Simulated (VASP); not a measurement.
# Li2Se (Fm-3m) in VASP: single point with r2SCAN

Aim: the single point of Li2Se with r2SCAN.

All numbers are computed with VASP 6.6.1; they aren't measurements. Logs are shortened: lines on timing, memory, paths and dates and some standing lists are left out, and cuts for length are marked.

## 1. The cell of the first run

It takes space group Fm-3m (No. 225, cubic). The conventional cell has a = 6.240 Å, b = 6.240 Å, c = 6.240 Å, α = 90.00°, β = 90.00°, γ = 90.00°. Se (site symmetry m-3m) has 8 Li at 2.70 Å within 3.6 Å. Within 3.6 Å of Li (site symmetry -43m) lie 4 Se at 2.70 Å and 6 Li at 3.12 Å.

## 2. Single point, r2SCAN

POSCAR

```
Li2Se
1.0
    0.0000000000      3.1202430000      3.1202430000
    3.1202430000      0.0000000000      3.1202430000
    3.1202430000      3.1202430000      0.0000000000
Se Li
1 2
Direct
    0.0000000000      0.0000000000      0.0000000000
    0.2500000000      0.2500000000      0.2500000000
    0.7500000000      0.7500000000      0.7500000000
```

INCAR.step1

```
SYSTEM = Li2Se
PREC = Accurate
ENCUT = 830
ISMEAR = 1
SIGMA = 0.1937
LREAL = .FALSE.
LASPH = .TRUE.
NELM = 120
NBANDS = 13
GGA = PE
ALGO = Normal
EDIFF = 1E-5
LWAVE = .TRUE.
LCHARG = .FALSE.
GGA_COMPAT = .FALSE.
```

INCAR.step2

```
SYSTEM = Li2Se
PREC = Accurate
ENCUT = 830
EDIFF = 1E-6
ISMEAR = 1
SIGMA = 0.1937
LREAL = .FALSE.
LASPH = .TRUE.
NELM = 120
ALGO = Normal
ISIF = 2
LWAVE = .FALSE.
LCHARG = .TRUE.
METAGGA = R2SCAN
LMIXTAU = .TRUE.
LELF = .TRUE.
LVHAR = .TRUE.
NBANDS = 13
ISTART = 1
GGA_COMPAT = .FALSE.
```

KPOINTS

```
Automatic mesh
0
G
  7 7 7
  0 0 0
```

Potentials or basis: VASP PAW PBE potentials, release 64 (Se, Li_sv).

Started as:

```sh
$ cat potpaw_PBE.64/Se/POTCAR potpaw_PBE.64/Li_sv/POTCAR > POTCAR
$ cp INCAR.step1 INCAR
$ mpirun -np 1 vasp_std > vasp.out
$ cp INCAR.step2 INCAR
$ mpirun -np 1 vasp_std > vasp.out
```

OUTCAR:

```text
SYSTEM = Li2Se
   PREC = Accurate
   ENCUT = 830
   EDIFF = 1E-6
   ISMEAR = 1
   LREAL = .FALSE.
   LASPH = .TRUE.
   NELM = 120
   ISIF = 2
   METAGGA = R2SCAN
   ISTART = 1

 ion  position               nearest neighbor table
   1  0.000  0.000  0.000-
   2  0.250  0.250  0.250-
   3  0.750  0.750  0.750-

  LATTYP: Found a face centered cubic cell.
 ALAT       =     6.2404860000

  Lattice vectors:

 A1 = (   0.0000000000,   3.1202430000,   3.1202430000)
 A2 = (   3.1202430000,   0.0000000000,   3.1202430000)
 A3 = (   3.1202430000,   3.1202430000,   0.0000000000)

Analysis of symmetry for initial positions (statically):
=====================================================================
 Subroutine PRICEL returns:
 Original cell was already a primitive cell.

 Routine SETGRP: Setting up the symmetry group for a
 face centered cubic supercell.

 Subroutine GETGRP returns: Found 48 space group operations
 (whereof 48 operations were pure point group operations)
 out of a pool of 48 trial point group operations.

The static configuration has the point symmetry O_h .

Analysis of symmetry for dynamics (positions and initial velocities):
=====================================================================
 Subroutine PRICEL returns:
 Original cell was already a primitive cell.

 Routine SETGRP: Setting up the symmetry group for a
 face centered cubic supercell.

 Subroutine GETGRP returns: Found 48 space group operations
 (whereof 48 operations were pure point group operations)
 out of a pool of 48 trial point group operations.

The dynamic configuration has the point symmetry O_h .

 Subroutine INISYM returns: Found 48 space group operations
 (whereof 48 operations are pure point group operations),
 and found     1 'primitive' translations

----------------------------------------------------------------------------------------

                                     Primitive cell

  volume of cell :      60.7568

  direct lattice vectors                    reciprocal lattice vectors
     0.000000000  3.120243000  3.120243000    -0.160243930  0.160243930  0.160243930
     3.120243000  0.000000000  3.120243000     0.160243930 -0.160243930  0.160243930
     3.120243000  3.120243000  0.000000000     0.160243930  0.160243930 -0.160243930

  length of vectors
     4.412689968  4.412689968  4.412689968     0.277550628  0.277550628  0.277550628

  position of ions in fractional coordinates (direct lattice)
     0.000000000  0.000000000  0.000000000
     0.250000000  0.250000000  0.250000000
     0.750000000  0.750000000  0.750000000

  ion indices of the primitive-cell ions
   primitive index   ion index
                 1           1
                 2           2
                 3           3

----------------------------------------------------------------------------------------

 KPOINTS: Automatic mesh

Automatic generation of k-mesh.
 Grid dimensions read from file:
 generate k-points for:    7    7    7

 Generating k-lattice:

  Cartesian coordinates                     Fractional coordinates (reciprocal lattice)
    -0.022891990  0.022891990  0.022891990     0.142857143  0.000000000  0.000000000
     0.022891990 -0.022891990  0.022891990     0.000000000  0.142857143  0.000000000
     0.022891990  0.022891990 -0.022891990     0.000000000  0.000000000  0.142857143

  Length of vectors
     0.039650090  0.039650090  0.039650090

  Shift w.r.t. Gamma in fractional coordinates (k-lattice)
     0.000000000  0.000000000  0.000000000

 Subroutine IBZKPT returns following result:
 ===========================================

 Found     20 irreducible k-points:

 Following reciprocal coordinates:
            Coordinates               Weight
  0.000000  0.000000  0.000000      1.000000
  0.142857  0.000000  0.000000      8.000000
  0.285714  0.000000  0.000000      8.000000
  0.428571  0.000000  0.000000      8.000000
  0.142857  0.142857  0.000000      6.000000
  0.285714  0.142857  0.000000     24.000000
[... 12 lines left out ...]
 -0.428571  0.428571  0.142857     24.000000
 -0.285714  0.428571  0.142857     24.000000
   k-points           NKPTS =     20   k-points in BZ     NKDIM =     20   number of bands    NBANDS=     13
   number of dos      NEDOS =    301   number of ions     NIONS =      3
   total plane-waves  NPLWV =  74088
   dimension x,y,z NGX =    42 NGY =   42 NGZ =   42
   dimension x,y,z NGXF=    84 NGYF=   84 NGZF=   84
   ions per type =               1   2
   NGX,Y,Z   is equivalent  to a cutoff of  15.82, 15.82, 15.82 a.u.
   NGXF,Y,Z  is equivalent  to a cutoff of  31.65, 31.65, 31.65 a.u.
 SYSTEM =  Li2Se
   PREC   = accura    normal or accurate (medium, high low for compatibility)
   ISTART =      1    job   : 0-new  1-cont  2-samecut
   ICHARG =      0    charge: 1-file 2-atom 10-const
   ISPIN  =      1    spin polarized calculation?
   LNONCOLLINEAR =      F non collinear calculations
   LSORBIT =      F    spin-orbit coupling
   LASPH  =      T    aspherical Exc in radial PAW
   ENCUT  =  830.0 eV  61.00 Ry    7.81 a.u.  10.37 10.37 10.37*2*pi/ulx,y,z
   NELM   =    120;   NELMIN=  2; NELMDL=  0     # of ELM steps
   EDIFF  = 0.1E-05   stopping-criterion for ELM
   LREAL  =      F    real-space projection
   EDIFFG = 0.1E-04   stopping-criterion for IOM
   NSW    =      0    number of steps for IOM
   IBRION =     -1    ionic relax: 0-MD 1-quasi-New 2-CG
   NFREE  =      0    steps in history (QN), initial steepest desc. (CG)
   ISIF   =      2    stress and relaxation
   ISYM   =      2    0-nonsym 1-usesym 2-fastsym
   POTIM  = 0.5000    time-step for ionic-motion
   TEBEG  =    0.0;   TEEND  =   0.0 temperature during run
   PSTRESS=    0.0 pullay stress
   NELECT =      12.0000    total number of electrons
   NUPDOWN=      -1.0000    fix difference up-down
   EMIN   =  10.00;   EMAX   =-10.00  energy-range for DOS
   EFERMI =   0.00;   METHOD = LEGACY
   ISMEAR =     1;   SIGMA  =   0.19  broadening in eV -4-tet -1-fermi 0-gaus
   EFERMI_NEDOS =   21; number of points for ismear=-14 and -15
   IALGO  =     38    algorithm
   IMIX   =      4    mixing-type and parameters
     AMIX     =   0.40;   BMIX     =  1.00
     AMIX_MAG =   1.60;   BMIX_MAG =  1.00
  volume/ion in A,a.u.               =      20.25       136.67
  Fermi-wavevector in a.u.,A,eV,Ry     =   0.953389  1.801644 12.367025  0.908951
  Thomas-Fermi vector in A             =   2.082040
   LORBIT       =      0    0 simple, 1 ext, 2 COOP (PROOUT), +10 PAW based schemes
   METAGGA = R2SCAN    functional components
   LHFCALC =     F    Hartree Fock is set to
   AEXX    =    0.0000 exact exchange contribution
   IVDW    =     0    specifies the selected vdW correction
   LEPSILON=     F    determine dielectric tensor
   LRPA    =     F    only Hartree local field effects (RPA)
 non-spin polarized calculation
 Methfessel and Paxton  Order N= 1 SIGMA  =   0.19
  energy-cutoff  :      830.00
  volume of cell :       60.76
 maximum number of plane-waves:      3315
 NGX is ok and might be reduce to    42

 number of electron      12.0000000 magnetization

 Free energy of the ion-electron system (eV)
  ---------------------------------------------------
  ext. energy  EPLUGINS =         0.00000000
  ---------------------------------------------------
  free energy    TOTEN  =       -23.34336282 eV

  energy without entropy =      -23.34559393  energy(sigma->0) =      -23.34410652

 E-fermi :   0.1633     XC(G=0):  -8.1756

 val. band max:        0.1016524940   @ k =   0.0000   0.0000   0.0000
 cond. band min:       3.7305905038   @ k =   0.0000   0.0000   0.0000
 fundamental gap:      3.6289380098
 Fermi energy:         0.1632692163

 k-point     1 :       0.0000    0.0000    0.0000
  band No.  band energies     occupation
      1     -46.2707      2.00000
      2     -46.2567      2.00000
      3     -11.3824      2.00000
      4       0.1017      1.50939
      5       0.1017      1.50939
      6       0.1017      1.50939
      7       3.7306     -0.00000
      8       6.3247      0.00000
      9       6.3247      0.00000
     10       6.3247      0.00000
     11      10.9257      0.00000
     12      10.9257      0.00000
     13      11.4881      0.00000

 k-point     2 :       0.1429    0.0000    0.0000
  band No.  band energies     occupation
      1     -46.2699      2.00000
      2     -46.2573      2.00000
      3     -11.3306      2.00000
      4      -0.5758      2.00000
      5       0.0065      1.98472
      6       0.0065      1.98472
      7       4.2962      0.00000
      8       6.5861      0.00000
      9       6.5861      0.00000
     10       6.6876      0.00000
     11       9.7432      0.00000
     12       9.7432      0.00000
     13      11.5494      0.00000

 k-point     3 :       0.2857    0.0000    0.0000
  band No.  band energies     occupation
      1     -46.2679      2.00000
      2     -46.2592      2.00000
      3     -11.2083      2.00000
      4      -1.6556      2.00000
      5      -0.1847      2.02914
      6      -0.1847      2.02914
      7       5.0603      0.00000
      8       6.8197      0.00000
      9       6.8197      0.00000
     10       7.5155      0.00000
     11       9.6865      0.00000
     12       9.6865      0.00000
     13      11.8759      0.00000
[... 241 lines left out ...]
 k-point    19 :      -0.4286    0.4286    0.1429
  band No.  band energies     occupation
      1     -46.2651      2.00000
      2     -46.2617      2.00000
      3     -11.0101      2.00000
      4      -1.8038      2.00000
      5      -1.2418      2.00000
      6      -1.1276      2.00000
      7       4.6035      0.00000
      8       7.3464      0.00000
      9       8.0069      0.00000
     10      10.2658      0.00000
     11      10.3471      0.00000
     12      11.4257      0.00000
     13      13.0272      0.00000

 k-point    20 :      -0.2857    0.4286    0.1429
  band No.  band energies     occupation
      1     -46.2637      2.00000
      2     -46.2631      2.00000
      3     -10.9995      2.00000
      4      -1.6946      2.00000
      5      -1.5876      2.00000
      6      -1.0547      2.00000
      7       5.3438      0.00000
      8       7.0965      0.00000
      9       8.4168      0.00000
     10       8.9520      0.00000
     11      10.4551      0.00000
     12      10.7724      0.00000
     13      13.1384      0.00000

------------------------ aborting loop because EDIFF is reached ----------------------------------------

  FORCE on cell =-STRESS in cart. coord.  units (eV):
  Direction    XX          YY          ZZ          XY          YZ          ZX
  --------------------------------------------------------------------------------------
  -------------------------------------------------------------------------------------
  Total       -1.4130389     -1.4130389     -1.4130389     -0.0000000      0.0000000     -0.0000000
  in kB      -37.2622815    -37.2622815    -37.2622815     -0.0000000      0.0000000     -0.0000000
  external PRESSURE =     -37.2622815 kB  Pullay stress =       0.0000000 kB

 VOLUME and BASIS-vectors are now :
 -----------------------------------------------------------------------------
  energy-cutoff  :      830.00
  volume of cell :       60.76
      direct lattice vectors                 reciprocal lattice vectors
     0.000000000  3.120243000  3.120243000    -0.160243930  0.160243930  0.160243930
     3.120243000  0.000000000  3.120243000     0.160243930 -0.160243930  0.160243930
     3.120243000  3.120243000  0.000000000     0.160243930  0.160243930 -0.160243930

 POSITION                                       TOTAL-FORCE (eV/Angst)
 -----------------------------------------------------------------------------------
      0.00000      0.00000      0.00000        -0.000000     -0.000000      0.000000
      1.56012      1.56012      1.56012         0.000000      0.000000      0.000000
      4.68036      4.68036      4.68036        -0.000000     -0.000000     -0.000000
 -----------------------------------------------------------------------------------
    total drift:                               -0.000000     -0.000000      0.000000

  FREE ENERGIE OF THE ION-ELECTRON SYSTEM (eV)
  ---------------------------------------------------
  free  energy   TOTEN  =       -23.3433628184 eV

  energy  without entropy=      -23.3455939279  energy(sigma->0) =      -23.34410652
```

Run time: 3.2 min. Hardware: 1 thread of Intel Xeon Platinum 8259CL at 2.50GHz (Skylake/Cascade Lake), shared host; peak memory 0.29 GiB.

What came out:

| Item | Value |
| --- | --- |
| Free energy | -23.3434 eV |
| Pressure | -3.7 GPa |
| Band gap on the k mesh | 3.63 eV |

Levels at points of the mesh, in eV from the valence-band top:
```csv
k point,band 4,band 5,band 6,band 7,band 8,band 9
"(0.00, 0.00, 0.00)",0.00,0.00,0.00,3.63,6.22,6.22
```

Caveat: the cell stands under tension; the PAW data sets were made with another functional, which shifts forces and pressure a little; an odd mesh through Γ misses points on the zone boundary, where band edges can lie.
